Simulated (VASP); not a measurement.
# Ta2N (P-31m) in VASP: notebook, part 2 of 2

VASP 6.6.1.

### 3 Single point, PBEsol

This run uses another cell than the first one, of 13.10 Å³/atom.

Contents of INCAR:

```
PREC = Accurate
ENCUT = 520
EDIFF = 1E-7
ISMEAR = 0
SIGMA = 0.1
LREAL = F
LASPH = T
NELM = 100
ALGO = Normal
ISIF = 2
LWAVE = F
LCHARG = T
GGA = PS
LELF = T
LVHAR = T
NBANDS = 50
```

Contents of KPOINTS:

```
regular mesh
0
Gamma
  9 9 8
```

Contents of POSCAR:

```
Ta2N
1.0
    5.2637138414      0.0000000029      0.0000000000
   -2.6318569232      4.5585099035      0.0000000000
    0.0000000000      0.0000000000      4.9121278510
Ta N
6 3
Direct
    0.6669705069      0.6669705069      0.7526724734
    0.0000000000      0.3330294931      0.7526724734
    0.3330294931      0.0000000000      0.7526724734
    0.3330294931      0.3330294931      0.2473275266
    0.0000000000      0.6669705069      0.2473275266
    0.6669705069      0.0000000000      0.2473275266
    0.6666666667      0.3333333333      0.5000000000
    0.3333333333      0.6666666667      0.5000000000
    0.0000000000      0.0000000000      0.0000000000
```

Potentials or basis: VASP PAW PBE potentials, release 64 (Ta_pv, N).

On the command line:

```
cat potpaw_PBE.64/Ta_pv/POTCAR potpaw_PBE.64/N/POTCAR > POTCAR
mpirun -np 1 vasp_std > vasp.out
```

OUTCAR:

```text
PREC = Accurate
   ENCUT = 520
   EDIFF = 1E-7
   ISMEAR = 0
   LREAL = F
   LASPH = T
   NELM = 100
   ISIF = 2
   GGA = PS

 ion  position               nearest neighbor table
   1  0.667  0.667  0.753-   9 2.13   8 2.15   7 2.15   5 3.00   6 3.00   4 3.00   3 3.04   2 3.04
                             5 3.04   6 3.04   3 3.04   2 3.04   2 3.04   3 3.04   4 3.04
   2  0.000  0.333  0.753-   9 2.13   7 2.15   8 2.15   4 3.00   6 3.00   5 3.00   3 3.04   1 3.04
                             4 3.04   6 3.04   1 3.04   3 3.04   1 3.04   3 3.04   5 3.04
   3  0.333  0.000  0.753-   9 2.13   8 2.15   7 2.15   4 3.00   5 3.00   6 3.00   2 3.04   1 3.04
                             4 3.04   5 3.04   1 3.04   2 3.04   2 3.04   1 3.04   6 3.04
   4  0.333  0.333  0.247-   9 2.13   7 2.15   8 2.15   2 3.00   3 3.00   1 3.00   6 3.04   5 3.04
                             2 3.04   3 3.04   6 3.04   5 3.04   5 3.04   6 3.04   1 3.04
   5  0.000  0.667  0.247-   9 2.13   8 2.15   7 2.15   1 3.00   3 3.00   2 3.00   6 3.04   4 3.04
                             1 3.04   3 3.04   4 3.04   6 3.04   4 3.04   6 3.04   2 3.04
   6  0.667  0.000  0.247-   9 2.13   7 2.15   8 2.15   1 3.00   2 3.00   3 3.00   5 3.04   4 3.04
                             1 3.04   2 3.04   4 3.04   5 3.04   5 3.04   4 3.04   3 3.04
   7  0.667  0.333  0.500-   2 2.15   6 2.15   3 2.15   5 2.15   4 2.15   1 2.15
   8  0.333  0.667  0.500-   5 2.15   3 2.15   6 2.15   2 2.15   1 2.15   4 2.15
   9  0.000  0.000  0.000-   3 2.13   6 2.13   5 2.13   2 2.13   1 2.13   4 2.13

  LATTYP: Found a hexagonal cell.
 ALAT       =     5.2637138414
 C/A-ratio  =     0.9332057173

  Lattice vectors:

 A1 = (   5.2637138414,   0.0000000029,   0.0000000000)
 A2 = (  -2.6318569232,   4.5585099035,   0.0000000000)
 A3 = (   0.0000000000,   0.0000000000,   4.9121278510)

Analysis of symmetry for initial positions (statically):
=====================================================================
 Subroutine PRICEL returns:
 Original cell was already a primitive cell.

 Routine SETGRP: Setting up the symmetry group for a
 hexagonal supercell.

 Subroutine GETGRP returns: Found 12 space group operations
 (whereof 12 operations were pure point group operations)
 out of a pool of 24 trial point group operations.

The static configuration has the point symmetry D_3d.

Analysis of symmetry for dynamics (positions and initial velocities):
=====================================================================
 Subroutine PRICEL returns:
 Original cell was already a primitive cell.

 Routine SETGRP: Setting up the symmetry group for a
 hexagonal supercell.

 Subroutine GETGRP returns: Found 12 space group operations
 (whereof 12 operations were pure point group operations)
 out of a pool of 24 trial point group operations.

The dynamic configuration has the point symmetry D_3d.

 Subroutine INISYM returns: Found 12 space group operations
 (whereof 12 operations are pure point group operations),
 and found     1 'primitive' translations

----------------------------------------------------------------------------------------

                                     Primitive cell

  volume of cell :     117.8650

  direct lattice vectors                    reciprocal lattice vectors
     5.263713841  0.000000003  0.000000000     0.189979932  0.109684965  0.000000000
    -2.631856923  4.558509904  0.000000000    -0.000000000  0.219369930  0.000000000
     0.000000000  0.000000000  4.912127851     0.000000000  0.000000000  0.203577763

  length of vectors
     5.263713841  5.263713841  4.912127851     0.219369930  0.219369930  0.203577763

  position of ions in fractional coordinates (direct lattice)
     0.666970507  0.666970507  0.752672473
     0.000000000  0.333029493  0.752672473
     0.333029493  0.000000000  0.752672473
     0.333029493  0.333029493  0.247327527
[... 73 lines left out ...]
   total plane-waves  NPLWV =  64000
   dimension x,y,z NGX =    40 NGY =   40 NGZ =   40
   dimension x,y,z NGXF=    80 NGYF=   80 NGZF=   80
   ions per type =               6   3
   NGX,Y,Z   is equivalent  to a cutoff of  12.63, 12.63, 13.54 a.u.
   NGXF,Y,Z  is equivalent  to a cutoff of  25.27, 25.27, 27.08 a.u.
 SYSTEM =  unknown system
   PREC   = accura    normal or accurate (medium, high low for compatibility)
   ISTART =      0    job   : 0-new  1-cont  2-samecut
   ICHARG =      2    charge: 1-file 2-atom 10-const
   ISPIN  =      1    spin polarized calculation?
   LNONCOLLINEAR =      F non collinear calculations
   LSORBIT =      F    spin-orbit coupling
   LASPH  =      T    aspherical Exc in radial PAW
   ENCUT  =  520.0 eV  38.22 Ry    6.18 a.u.   9.79  9.79  9.13*2*pi/ulx,y,z
   NELM   =    100;   NELMIN=  2; NELMDL= -5     # of ELM steps
   EDIFF  = 0.1E-06   stopping-criterion for ELM
   LREAL  =      F    real-space projection
   EDIFFG = 0.1E-05   stopping-criterion for IOM
   NSW    =      0    number of steps for IOM
   IBRION =     -1    ionic relax: 0-MD 1-quasi-New 2-CG
   NFREE  =      0    steps in history (QN), initial steepest desc. (CG)
   ISIF   =      2    stress and relaxation
   ISYM   =      2    0-nonsym 1-usesym 2-fastsym
   POTIM  = 0.5000    time-step for ionic-motion
   TEBEG  =    0.0;   TEEND  =   0.0 temperature during run
   PSTRESS=    0.0 pullay stress
   NELECT =      81.0000    total number of electrons
   NUPDOWN=      -1.0000    fix difference up-down
   EMIN   =  10.00;   EMAX   =-10.00  energy-range for DOS
   EFERMI =   0.00;   METHOD = LEGACY
   ISMEAR =     0;   SIGMA  =   0.10  broadening in eV -4-tet -1-fermi 0-gaus
   EFERMI_NEDOS =   21; number of points for ismear=-14 and -15
   IALGO  =     38    algorithm
   IMIX   =      4    mixing-type and parameters
     AMIX     =   0.40;   BMIX     =  1.00
     AMIX_MAG =   1.60;   BMIX_MAG =  1.00
  volume/ion in A,a.u.               =      13.10        88.38
  Fermi-wavevector in a.u.,A,eV,Ry     =   1.444691  2.730070 28.397146  2.087131
  Thomas-Fermi vector in A             =   2.562957
   LORBIT       =      0    0 simple, 1 ext, 2 COOP (PROOUT), +10 PAW based schemes
   GGA     = PS    functional components
   LHFCALC =     F    Hartree Fock is set to
   AEXX    =    0.0000 exact exchange contribution
   IVDW    =     0    specifies the selected vdW correction
   LEPSILON=     F    determine dielectric tensor
   LRPA    =     F    only Hartree local field effects (RPA)
 non-spin polarized calculation
 Gauss-broadening in eV      SIGMA  =   0.10
  energy-cutoff  :      520.00
  volume of cell :      117.86
 maximum number of plane-waves:      3205
   NGX = 19   NGY = 19   NGZ = 19

 number of electron      81.0000003 magnetization

 Free energy of the ion-electron system (eV)
  ---------------------------------------------------
  ext. energy  EPLUGINS =         0.00000000
  ---------------------------------------------------
  free energy    TOTEN  =      -110.54540125 eV

  energy without entropy =     -110.53255592  energy(sigma->0) =     -110.53897858

 E-fermi :   7.4969     XC(G=0): -13.1781

 val. band max:        7.4964722724   @ k =   0.1111   0.0000   0.0000
 cond. band min:       7.5036571861   @ k =   0.4444   0.0000   0.1250
 fundamental gap:      0.0071849137
 Fermi energy:         7.4968725619

 k-point     1 :       0.0000    0.0000    0.0000
  band No.  band energies     occupation
      1     -28.2127      2.00000
      2     -27.8061      2.00000
      3     -27.6303      2.00000
      4     -27.6303      2.00000
      5     -27.6148      2.00000
      6     -27.6148      2.00000
[... 1261 lines left out ...]
     49      10.5411      0.00000
     50      10.8494      0.00000

 [... further k-points ...]
[... 5 lines left out ...]
  --------------------------------------------------------------------------------------
  -------------------------------------------------------------------------------------
  Total        0.4748895      0.4748895      0.4424288      0.0000000      0.0000000      0.0000000
  in kB        6.4553276      6.4553276      6.0140797      0.0000000      0.0000000      0.0000000
  external PRESSURE =       6.3082449 kB  Pullay stress =       0.0000000 kB

 VOLUME and BASIS-vectors are now :
 -----------------------------------------------------------------------------
  energy-cutoff  :      520.00
  volume of cell :      117.86
      direct lattice vectors                 reciprocal lattice vectors
     5.263713841  0.000000003  0.000000000     0.189979932  0.109684965  0.000000000
    -2.631856923  4.558509904  0.000000000    -0.000000000  0.219369930  0.000000000
     0.000000000  0.000000000  4.912127851     0.000000000  0.000000000  0.203577763

 POSITION                                       TOTAL-FORCE (eV/Angst)
 -----------------------------------------------------------------------------------
      1.75537      3.04039      3.69722        -0.001730     -0.002996      0.016683
     -0.87649      1.51812      3.69722        -0.001730      0.002996      0.016683
      1.75297      0.00000      3.69722         0.003459      0.000000      0.016683
      0.87649      1.51812      1.21490         0.001730      0.002996     -0.016683
     -1.75537      3.04039      1.21490         0.001730     -0.002996     -0.016683
      3.51074      0.00000      1.21490        -0.003459     -0.000000     -0.016683
      2.63186      1.51950      2.45606         0.000000     -0.000000     -0.000000
     -0.00000      3.03901      2.45606        -0.000000      0.000000     -0.000000
      0.00000      0.00000      0.00000        -0.000000      0.000000     -0.000000
 -----------------------------------------------------------------------------------
    total drift:                               -0.000000      0.000000      0.000000

  FREE ENERGIE OF THE ION-ELECTRON SYSTEM (eV)
  ---------------------------------------------------
  free  energy   TOTEN  =      -110.5454012460 eV

  energy  without entropy=     -110.5325559208  energy(sigma->0) =     -110.53897858
```

Wall time 14 min (1 thread of Intel Xeon Platinum 8259CL at 2.50GHz (Skylake/Cascade Lake), shared host); peak memory 0.48 GiB.

What came out:

| Property | Result |
| --- | --- |
| Free energy | -110.5454 eV |
| Pressure | 0.6 GPa |
| Largest force | 0.017 eV/Å |
| Band gap on the k mesh | zero (an odd number of electrons rules out a gap without spin polarisation) |

Forces on the atoms (eV/Å):
```
Ta  -0.002 -0.003  0.017
Ta  -0.002  0.003  0.017
Ta   0.003  0.000  0.017
Ta   0.002  0.003 -0.017
Ta   0.002 -0.003 -0.017
Ta  -0.003  0.000 -0.017
N    0.000  0.000  0.000
N    0.000  0.000  0.000
N    0.000  0.000  0.000
```

Levels at points of the mesh, in eV from the Fermi level:
```tsv
k point	band 38	band 39	band 40	band 41	band 42	band 43	band 44	band 45
(0.00, 0.00, 0.00)	-0.86	-0.48	-0.48	-0.37	-0.13	-0.13	0.70	0.70
(0.00, 0.00, 0.50)	-1.77	-1.42	-1.42	-1.00	0.63	0.63	0.82	2.09
```

Caveat: the PAW data sets were made with another functional, which shifts forces and pressure a little; spin-orbit coupling is left out, which moves the levels of the heavy elements.

### 4 Single point, PBEsol

This run uses another cell than the first one, of 13.10 Å³/atom.

Contents of INCAR:

```
SYSTEM = Ta2N
PREC = Accurate ; ENCUT = 520
EDIFF = 1E-6 ; ISMEAR = -1
SIGMA = 0.15 ; LREAL = .FALSE.
LASPH = .TRUE. ; NELM = 60
ALGO = Normal ; ISIF = 2
LWAVE = .FALSE. ; LCHARG = .FALSE.
GGA = PS ; NBANDS = 50
```

Contents of KPOINTS:

```
regular mesh
0
G
  9 9 8
  0 0 0
```

Contents of POSCAR:

```
Ta2N
1.0
    5.2638046827      0.0000000029      0.0000000000
   -2.6319023439      4.5585885744      0.0000000000
    0.0000000000      0.0000000000      4.9144900736
Ta N
6 3
Direct
    0.6670661347      0.6670661347      0.7526263072
    0.0000000000      0.3329338653      0.7526263072
    0.3329338653      0.0000000000      0.7526263072
    0.3329338653      0.3329338653      0.2473736928
    0.0000000000      0.6670661347      0.2473736928
    0.6670661347      0.0000000000      0.2473736928
    0.6666666667      0.3333333333      0.5000000000
    0.3333333333      0.6666666667      0.5000000000
    0.0000000000      0.0000000000      0.0000000000
```

On the command line:

```
cat potpaw_PBE.64/Ta_pv/POTCAR potpaw_PBE.64/N/POTCAR > POTCAR
mpirun -np 1 vasp_std > vasp.out
```

Wall time 12 min (1 thread of Intel Xeon Platinum 8259CL at 2.50GHz (Skylake/Cascade Lake), shared host); peak memory 0.47 GiB.

Results (log left out):

| Property | Result |
| --- | --- |
| Free energy | -110.6555 eV |
| Pressure | 0.6 GPa |
| Largest force | 0.018 eV/Å |
| Band gap on the k mesh | zero (an odd number of electrons rules out a gap without spin polarisation) |

Forces on the atoms (eV/Å):
```
Ta  -0.002 -0.004  0.018
Ta  -0.002  0.004  0.018
Ta   0.004  0.000  0.018
Ta   0.002  0.004 -0.018
Ta   0.002 -0.004 -0.018
Ta  -0.004  0.000 -0.018
N    0.000  0.000  0.000
N    0.000  0.000  0.000
N    0.000  0.000  0.000
```

Levels at points of the mesh, in eV from the Fermi level:
```csv
k point,band 37,band 38,band 39,band 40,band 41,band 42,band 43,band 44,band 45,band 46
"(0.00, 0.00, 0.00)",-1.62,-0.83,-0.45,-0.45,-0.34,-0.10,-0.10,0.73,0.73,1.79
"(0.00, 0.00, 0.50)",-1.74,-1.74,-1.39,-1.39,-0.97,0.66,0.66,0.85,2.12,2.12
```

Caveat: the PAW data sets were made with another functional, which shifts forces and pressure a little; spin-orbit coupling is left out, which moves the levels of the heavy elements.

### 5 Overview

| cell | k mesh | smearing | gap on the mesh (eV) | pressure (GPa) | largest force (eV/Å) |
| --- | --- | --- | --- | --- | --- |
| a = 5.297, b = 5.297, c = 4.939 Å, angles 90.0, 90.0, 120.0°, 9 atoms, atomic positions A | 6 × 6 × 4 | gaussian 0.1 eV | none | -4.8 | 0.10 |
| a = 5.264, b = 5.264, c = 4.912 Å, angles 90.0, 90.0, 120.0°, 9 atoms, atomic positions B | 9 × 9 × 8 | gaussian 0.1 eV | none | 0.6 | 0.02 |
| a = 5.264, b = 5.264, c = 4.914 Å, angles 90.0, 90.0, 120.0°, 9 atoms, atomic positions B | 9 × 9 × 8 | fermi-dirac 0.15 eV | none | 0.6 | 0.02 |

Alike in all rows: task single point; level PBEsol; potentials or basis VASP PAW PBE potentials, release 64 (Ta_pv, N); no spin polarisation; cutoff (eV) 520.

Caveats: the PAW data sets were made with another functional, which shifts forces and pressure a little; spin-orbit coupling is left out, which moves the levels of the heavy elements; the cell stands under tension (at least some runs).

Total energies depend on the potentials used, so only differences within one code and one set of settings carry meaning.

The gap in the log of VASP goes by the Fermi energy; the results here count the filled bands.